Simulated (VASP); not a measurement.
The system is CaO.

```xyz
2
Lattice="0.0000 2.4065 2.4065 2.4065 0.0000 2.4065 2.4065 2.4065 0.0000" Properties=species:S:1:pos:R:3 pbc="T T T"
Ca    0.0000    0.0000    0.0000
O     2.4065    2.4065    2.4065
```

Base run:

| Quantity | Value |
| --- | --- |
| Program | VASP 6.6.1 |
| Functional | r2SCAN |
| Potentials or basis | VASP PAW PBE potentials, release 64 (Ca_sv, O_h) |
| Cutoff | 1100 eV |
| k mesh | 9 × 9 × 9 |
| Occupations | fermi-dirac, width 0.02 eV |
| Spin | no spin polarisation |

Its results: band gap on the k mesh 4.25 eV (least direct gap 4.63 eV); pressure -0.3 GPa.

Task: The run is repeated on the same cell with these changes: functional from r2SCAN to PBE; potentials or basis from VASP PAW PBE potentials, release 64 (Ca_sv, O_h) to VASP PAW PBE potentials, release 64 (Ca_sv, O); cutoff from 1100 eV to 520 eV. What comes out?

Result: Band gap on the k mesh 3.69 eV (least direct gap 4.07 eV); pressure 1.8 GPa.

Caveats: an odd mesh through Γ misses points on the zone boundary, where band edges can lie; the PAW data sets were made with another functional, which shifts forces and pressure a little (at least some runs).

Of two timed runs behind this (inputs of 2 atoms), the shorter needed 16 s of wall time and the longer 2.7 min, on one MPI rank of Intel Xeon 6975P-C (Granite Rapids) or Intel Xeon 8481C. Launch command: `mpirun -np 1 vasp_std > vasp.out`. The hosts were shared with other jobs, which can slow a run.
